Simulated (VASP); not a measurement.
**Co: single point with PBE**

Co:

```
Co
1.0
     2.45839    0.00000    0.00000
    -1.22920    2.12903    0.00000
     0.00000    0.00000    3.96069
Co
2
Direct
  0.33333 0.66667 0.25000
  0.66667 0.33333 0.75000
```

```json
{
  "Program": "VASP 6.6.1",
  "Task": "single point",
  "Functional": "PBE",
  "Potentials or basis": "VASP PAW PBE potentials, release 64 (Co)",
  "Cutoff": "520 eV",
  "k mesh": "5 × 5 × 3",
  "Occupations": "fermi-dirac, width 0.1 eV",
  "Spin": "no spin polarisation",
  "Dipole correction": "no",
  "Further INCAR settings": "ALGO = Normal; EDIFF = 1e-06; NBANDS = 16"
}
```

```json
{
  "Pressure": "0.3 GPa",
  "Band gap on the k mesh": "zero (band 9 reaches 10.99 eV, above the bottom of band 10 at 9.84 eV)"
}
```

Stress tensor (GPa, compression positive):
```
 1.29  0.00  0.00
 0.00  1.29  0.00
 0.00  0.00 -1.69
```

Levels at points of the mesh, in eV from the Fermi level:
| k point | band 5 | band 6 | band 7 | band 8 | band 9 | band 10 | band 11 | band 12 | band 13 | band 14 |
| --- | --- | --- | --- | --- | --- | --- | --- | --- | --- | --- |
| (0.00, 0.00, 0.00) | -1.89 | -1.55 | -1.55 | -1.14 | -1.14 | 0.03 | 0.10 | 0.10 | 7.32 | 22.29 |

It took 5.3 s on 1 thread of Intel Xeon 8259CL, with other jobs on the host, peak memory 0.12 GiB.

Caveat: the k points lie up to 0.59 Å⁻¹ apart; the run has no spin polarisation. Spin polarisation is off, so any magnetic state and its effect on volume and gap are missing.
